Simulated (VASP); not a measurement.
# LiF (Fm-3m) in VASP: a series of runs, part 2 of 3

VASP 6.6.1.

### 3 Elastic constants, PBEsol

This run uses another cell than the first one, of 7.94 Å³/atom.

INCAR

```
ALGO = Normal
EDIFF = 1E-8
ENCUT = 600
GGA = PS
IBRION = 6
ISIF = 3
ISMEAR = 0
LASPH = True
LCHARG = True
LREAL = False
LWAVE = False
NELM = 80
NFREE = 2
NSW = 1
POTIM = 0.015
PREC = Accurate
SIGMA = 0.01
```

KPOINTS

```
k-points
0
Gamma
  10 10 10
```

POSCAR

```
LiF
1.0
    0.0000000000      1.9949551523      1.9949551523
    1.9949551523      0.0000000000      1.9949551523
    1.9949551523      1.9949551523      0.0000000000
Li F
1 1
Direct
    0.0000000000      0.0000000000      0.0000000000
    0.5000000000      0.5000000000      0.5000000000
```

Potentials or basis: VASP PAW PBE potentials, release 64 (Li_sv, F).

On the command line:

```console
> cat potpaw_PBE.64/Li_sv/POTCAR potpaw_PBE.64/F/POTCAR > POTCAR
> mpirun -np 1 vasp_std > vasp.out
```

OUTCAR:

```text
EDIFF = 1E-8
   ENCUT = 600
   GGA = PS
   IBRION = 6
   ISIF = 3
   ISMEAR = 0
   LASPH = True
   LREAL = False
   NELM = 80
   NFREE = 2
   NSW = 1
   POTIM = 0.015
   PREC = Accurate

 ion  position               nearest neighbor table
   1  0.000  0.000  0.000-   2 1.99   2 1.99   2 1.99   2 1.99   2 1.99   2 1.99
   2  0.500  0.500  0.500-   1 1.99   1 1.99   1 1.99   1 1.99   1 1.99   1 1.99

  LATTYP: Found a face centered cubic cell.
 ALAT       =     3.9899103046

  Lattice vectors:

 A1 = (   0.0000000000,   1.9949551523,   1.9949551523)
 A2 = (   1.9949551523,   0.0000000000,   1.9949551523)
 A3 = (   1.9949551523,   1.9949551523,   0.0000000000)

Analysis of symmetry for initial positions (statically):
=====================================================================
 Subroutine PRICEL returns:
 Original cell was already a primitive cell.

 Routine SETGRP: Setting up the symmetry group for a
 face centered cubic supercell.

 Subroutine GETGRP returns: Found 48 space group operations
 (whereof 48 operations were pure point group operations)
 out of a pool of 48 trial point group operations.

The static configuration has the point symmetry O_h .

Analysis of symmetry for dynamics (positions and initial velocities):
=====================================================================
 Subroutine PRICEL returns:
 Original cell was already a primitive cell.

 Routine SETGRP: Setting up the symmetry group for a
 face centered cubic supercell.

 Subroutine GETGRP returns: Found 48 space group operations
 (whereof 48 operations were pure point group operations)
 out of a pool of 48 trial point group operations.

The dynamic configuration has the point symmetry O_h .

 Subroutine INISYM returns: Found 48 space group operations
 (whereof 48 operations are pure point group operations),
 and found     1 'primitive' translations

----------------------------------------------------------------------------------------

                                     Primitive cell

  volume of cell :      15.8792

  direct lattice vectors                    reciprocal lattice vectors
     0.000000000  1.994955152  1.994955152    -0.250632201  0.250632201  0.250632201
     1.994955152  0.000000000  1.994955152     0.250632201 -0.250632201  0.250632201
     1.994955152  1.994955152  0.000000000     0.250632201  0.250632201 -0.250632201

  length of vectors
     2.821292633  2.821292633  2.821292633     0.434107706  0.434107706  0.434107706

[... 242 lines left out ...]

------------------------ aborting loop because EDIFF is reached ----------------------------------------
[... 67 lines left out ...]
--------------------------------------- Ionic step       17  -------------------------------------------

 number of electron       9.9999997 magnetization

 Free energy of the ion-electron system (eV)
  ---------------------------------------------------
  ext. energy  EPLUGINS =         0.00000000
  ---------------------------------------------------
  free energy    TOTEN  =        -9.85410883 eV

  energy without entropy =       -9.85410883  energy(sigma->0) =       -9.85410883

 E-fermi :  -0.8310     XC(G=0): -10.3457

 val. band max:       -0.9366475747   @ k =   0.0000   0.0000   0.0000
 cond. band min:       8.2350245785   @ k =   0.0000   0.0000   0.0000
 fundamental gap:      9.1716721532
 Fermi energy:        -0.8309707922

 k-point     1 :       0.0000    0.0000    0.0000
  band No.  band energies     occupation
      1     -41.0807      2.00000
      2     -20.8804      2.00000
      3      -0.9371      2.00000
      4      -0.9366      2.00000
      5      -0.9366      2.00000
      6       8.2350      0.00000
      7      23.2154      0.00000
      8      23.2154      0.00000
      9      23.2588      0.00000
[... 265 lines left out ...]
 k-point    24 :       0.4000    0.3000    0.0000
  band No.  band energies     occupation
      1     -41.0067      2.00000
      2     -20.3131      2.00000
      3      -3.3888      2.00000
      4      -1.8616      2.00000
      5      -1.7426      2.00000
      6      12.2412      0.00000
      7      15.7724      0.00000
      8      17.7660      0.00000
      9      19.3822      0.00000

 [... further k-points ...]

------------------------ aborting loop because EDIFF is reached ----------------------------------------

  FORCE on cell =-STRESS in cart. coord.  units (eV):
  Direction    XX          YY          ZZ          XY          YZ          ZX
  --------------------------------------------------------------------------------------
  -------------------------------------------------------------------------------------
  Total        0.0522642      0.0484772      0.0484772     -0.0000000     -0.0000000     -0.0000000
  in kB        5.2733404      4.8912418      4.8912418     -0.0000000     -0.0000000     -0.0000000
  external PRESSURE =       5.0186080 kB  Pullay stress =       0.0000000 kB
[... 17 lines left out ...]
  FREE ENERGIE OF THE ION-ELECTRON SYSTEM (eV)
  ---------------------------------------------------
  free  energy   TOTEN  =        -9.8541088342 eV

  energy  without entropy=       -9.8541088342  energy(sigma->0) =       -9.85410883

 INTERNAL STRAIN TENSORS FROM STRAINED CELLS
 ============================================

 INTERNAL STRAIN TENSOR FOR ION    1 for displacements in x,y,z  (eV/Angst):
          X           Y           Z          XY          YZ          ZX
  --------------------------------------------------------------------------------
  x     0.00000    -0.00000    -0.00000     0.00000     0.00000    -0.00000
  y     0.00000    -0.00000     0.00000     0.00000     0.00000     0.00000
  z    -0.00000     0.00000    -0.00000     0.00000     0.00000    -0.00000

 INTERNAL STRAIN TENSORS FROM DISPLACED ATOMS
 ============================================

 INTERNAL STRAIN TENSOR FOR ION    1 for displacements in x,y,z  (eV/Angst):
          X           Y           Z          XY          YZ          ZX
  --------------------------------------------------------------------------------
  x     0.00000     0.00000     0.00000     0.00000     0.00000     0.00000
  y     0.00000     0.00000     0.00000     0.00000     0.00000     0.00000
  z     0.00000     0.00000     0.00000     0.00000     0.00000     0.00000

 INTERNAL STRAIN TENSOR FOR ION    2 for displacements in x,y,z  (eV/Angst):
          X           Y           Z          XY          YZ          ZX
  --------------------------------------------------------------------------------
  x     0.00000     0.00000     0.00000     0.00000     0.00000     0.00000
  y     0.00000     0.00000     0.00000     0.00000     0.00000     0.00000
  z     0.00000     0.00000     0.00000     0.00000     0.00000     0.00000

 Eigenvectors and eigenvalues of the dynamical matrix
 ----------------------------------------------------

   1 f  =    9.643073 THz    60.589216 2PiTHz  321.658301 cm-1    39.880529 meV
             X         Y         Z           dx          dy          dz
      0.000000  0.000000  0.000000    -0.854443    0.000000    0.000000
      1.994955  1.994955  1.994955     0.519545    0.000000    0.000000
[... 21 lines left out ...]
   6 f/i=    0.004285 THz     0.026921 2PiTHz    0.142919 cm-1     0.017720 meV
             X         Y         Z           dx          dy          dz
      0.000000  0.000000  0.000000     0.000000    0.000000   -0.519545
      1.994955  1.994955  1.994955     0.000000    0.000000   -0.854443

--------------------------------------------------------------------------------------------------------

 ELASTIC MODULI CONTR FROM IONIC RELAXATION (kBar)
 Direction    XX          YY          ZZ          XY          YZ          ZX
 --------------------------------------------------------------------------------
 XX           0.0000      0.0000      0.0000      0.0000      0.0000      0.0000
 YY           0.0000      0.0000      0.0000      0.0000      0.0000      0.0000
 ZZ           0.0000      0.0000      0.0000      0.0000      0.0000      0.0000
 XY           0.0000      0.0000      0.0000      0.0000      0.0000      0.0000
 YZ           0.0000      0.0000      0.0000      0.0000      0.0000      0.0000
 ZX           0.0000      0.0000      0.0000      0.0000      0.0000      0.0000
 --------------------------------------------------------------------------------

 TOTAL ELASTIC MODULI (kBar)
 Direction    XX          YY          ZZ          XY          YZ          ZX
 --------------------------------------------------------------------------------
 XX        1353.1038    442.2822    442.2822      0.0000     -0.0000      0.0000
 YY         442.2822   1353.1038    442.2822     -0.0000     -0.0000      0.0000
 ZZ         442.2822    442.2822   1353.1038      0.0000     -0.0000     -0.0000
 XY           0.0000     -0.0000      0.0000    621.0596      0.0000      0.0000
 YZ          -0.0000     -0.0000     -0.0000      0.0000    621.0596      0.0000
 ZX           0.0000      0.0000     -0.0000      0.0000      0.0000    621.0596
 --------------------------------------------------------------------------------
```

OSZICAR:

```text
N       E                     dE             d eps       ncg     rms          rms(c)
DAV:   1     0.367871842403E+02    0.36787E+02   -0.62681E+03   878   0.125E+03
DAV:   2    -0.911221641156E+01   -0.45899E+02   -0.44910E+02   955   0.220E+02
DAV:   3    -0.102628445420E+02   -0.11506E+01   -0.11470E+01  1079   0.343E+01
[... 185 lines left out ...]
DAV:   5    -0.985410903508E+01   -0.36972E-05   -0.26024E-05  1953   0.539E-02    0.940E-03
DAV:   6    -0.985410887020E+01    0.16488E-06   -0.16412E-06  2100   0.199E-02    0.146E-03
DAV:   7    -0.985410884988E+01    0.20328E-07   -0.47596E-07  2240   0.710E-03    0.695E-04
DAV:   8    -0.985410883609E+01    0.13788E-07   -0.12907E-08  1950   0.154E-03    0.178E-04
DAV:   9    -0.985410883420E+01    0.18933E-08   -0.23126E-09  1025   0.654E-04
  17 F= -.98541088E+01 E0= -.98541088E+01  d E =-.432899E-53
```

stdout:

```text
POSCAR found type information on POSCAR LiF
 POSCAR found :  2 types and       2 ions
 scaLAPACK will be used
 -----------------------------------------------------------------------------
|                                                                             |
|                                                                             |
|     You enforced a specific xc type in the INCAR file but a different       |
|     I HOPE YOU KNOW WHAT YOU ARE DOING!                                     |
[... 32 lines left out ...]
 Finite differences progress:
 bond charge predicted
 Finite differences progress:
 bond charge predicted
 Finite differences progress:
 bond charge predicted
 Finite differences progress:
 bond charge predicted
 Finite differences progress:
 bond charge predicted
 Finite differences progress:
 bond charge predicted
 Finite differences progress:
```

Run time: 3.4 min. Hardware: 1 thread of Intel Xeon Platinum 8488C (Sapphire Rapids), shared host; peak memory 0.21 GiB.

Results:

| Quantity | Value |
| --- | --- |
| Elastic constants C11, C12, C44 | 136, 45, 62 GPa |
| Voigt bulk modulus | 75 GPa |
| Highest phonon frequency at Γ, LO-TO splitting left out | 322 cm⁻¹ |

Phonon frequencies in cm⁻¹ (negative: imaginary):
```csv
q point,frequencies
"(0.000, 0.000, 0.000)",0 0 0 322 322 322
```

Elastic tensor in Voigt notation (GPa, in the Cartesian axes of the cell as first typed):
```
136  45  45   0   0   0
 45 136  45   0   0   0
 45  45 136   0   0   0
  0   0   0  62   0   0
  0   0   0   0  62   0
  0   0   0   0   0  62
```

Clamped-ion elastic tensor (GPa):
```
136  45  45   0   0   0
 45 136  45   0   0   0
 45  45 136   0   0   0
  0   0   0  62   0   0
  0   0   0   0  62   0
  0   0   0   0   0  62
```

Pressure term: the cell is under a pressure of 0.49 GPa, the mean of the first three numbers on OUTCAR's first "in kB" line. That line isn't among those quoted here. By convention, VASP's IBRION = 6 tables give the curvature of the energy in logarithmic strain, while the moduli and stability follow from the slopes of stress against strain. In a stressed cell the two differ by the pressure in the nine constants of the upper-left block (C11, C12, …, C33). So 0.49 GPa was added to those nine, and the others, such as C44, are unchanged. That makes C11 136 GPa in place of 135. The table in the OUTCAR excerpt is as VASP printed it.

Caveat: the cutoff is under 1.25 times the usual one of these potentials, so pressure, stress and relaxed cells hold a basis-set (Pulay) error; the PAW data sets were made with another functional, which shifts forces and pressure a little.

(Part 2 of 3 ends here.)
